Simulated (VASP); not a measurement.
Input of a VASP 6.6.1 run:

File INCAR:

```
SYSTEM = BAs
PREC = Accurate
ENCUT = 550
EDIFF = 1E-8
ISMEAR = 0
SIGMA = 0.3
LREAL = .False.
LASPH = .True.
NELM = 120
ALGO = Normal
ISIF = 2
LWAVE = .False.
LCHARG = .False.
METAGGA = R2SCAN
LMIXTAU = .True.
NBANDS = 11
IBRION = 6
NFREE = 2
POTIM = 0.015
NSW = 1
GGA_COMPAT = .False.
```

File KPOINTS:

```
regular mesh
0
Gamma
  6 6 6
  0 0 0
```

Contents of POSCAR:

```
BAs
1.0
    0.0000000000      2.3885000000      2.3885000000
    2.3885000000      0.0000000000      2.3885000000
    2.3885000000      2.3885000000      0.0000000000
B As
1 1
Direct
    0.0000000000      0.0000000000      0.0000000000
    0.2500000000      0.2500000000      0.2500000000
```

Potentials or basis: VASP PAW PBE potentials, release 64 (B, As).

Launch:

```console
$ cat potpaw_PBE.64/B/POTCAR potpaw_PBE.64/As/POTCAR > POTCAR
$ mpirun -np 1 vasp_std > vasp.out
```

Question: Predict the highest phonon frequency at Γ, LO-TO splitting left out.

Answer: 706 cm⁻¹.

Phonon frequencies in cm⁻¹ (negative: imaginary):
```csv
q point,frequencies
"(0.000, 0.000, 0.000)",0 0 0 706 706 706
```

Caveat: the k points lie up to 0.38 Å⁻¹ apart.

Time and hardware: the r2SCAN phonon run behind this took 6.1 min on one MPI rank of Intel Xeon 8481C. The host was shared, so the time is rough.
